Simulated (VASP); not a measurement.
VH2: single point with PBEsol

VH2:

```
V H
1.0
     0.05339    2.16219    2.16219
     2.16219    0.05339    2.16219
     2.16219    2.16219    0.05339
V H
1 2
Direct
  0.00000 0.00000 0.00000
  0.25000 0.25000 0.25000
  0.75000 0.75000 0.75000
```

```
Program             : VASP 6.6.1
Task                : single point
Functional          : PBEsol
Potentials or basis : VASP PAW PBE potentials, release 64 (V_sv, H)
Cutoff              : 500 eV
k mesh              : 14 × 14 × 14
Occupations         : gaussian, width 0.01 eV
Spin                : collinear spin, ferromagnetic start
Starting moments    : [1.0, 0.0, 0.0] μB
```

| Property | Result |
| --- | --- |
| Pressure | -12.1 GPa |
| Largest force | 0.137 eV/Å |
| Net moment | 0.00 μB per cell |
| Valence electrons inside the program's atomic spheres | V 11.59; H 0.59 |

Forces on the atoms (eV/Å):
```
V    0.000  0.000  0.000
H   -0.079 -0.079 -0.079
H    0.079  0.079  0.079
```

Stress tensor (GPa, compression positive):
```
-12.13  -3.05  -3.05
 -3.05 -12.13  -3.05
 -3.05  -3.05 -12.13
```

Levels at points of the mesh, in eV from the Fermi level:
Spin up:
```tsv
k point	band 5	band 6	band 7	band 8	band 9	band 10	band 11	band 12
(0.00, 0.00, 0.00)	-11.28	-1.14	-0.85	-0.85	0.75	0.75	1.25	15.78
(0.50, 0.00, 0.00)	-7.70	-5.43	-0.98	-0.69	1.39	1.58	4.19	7.61
(0.50, 0.50, 0.00)	-6.25	-5.51	-3.52	1.48	1.58	1.67	6.70	7.47
(0.50, 0.50, 0.50)	-7.76	-5.75	-0.75	-0.75	1.42	1.42	3.82	7.98
```
Spin down:
```tsv
k point	band 4	band 5	band 6	band 7	band 8	band 9	band 10	band 11	band 12	band 13
(0.00, 0.00, 0.00)	-38.10	-11.28	-1.14	-0.85	-0.85	0.75	0.75	1.25	15.78	16.40
(0.50, 0.00, 0.00)	-38.15	-7.70	-5.43	-0.98	-0.69	1.39	1.58	4.19	7.61	13.89
(0.50, 0.50, 0.00)	-38.21	-6.25	-5.51	-3.52	1.48	1.58	1.67	6.70	7.47	7.72
(0.50, 0.50, 0.50)	-38.14	-7.76	-5.75	-0.75	-0.75	1.42	1.42	3.82	7.98	14.13
```

Wall time 84 s on 1 thread of Intel Xeon 8259CL, with other jobs on the host, peak memory 0.27 GiB.

Caveat: the cell stands under tension; the moments typed at the start vanished in this run; the PAW data sets were made with another functional, which shifts forces and pressure a little.
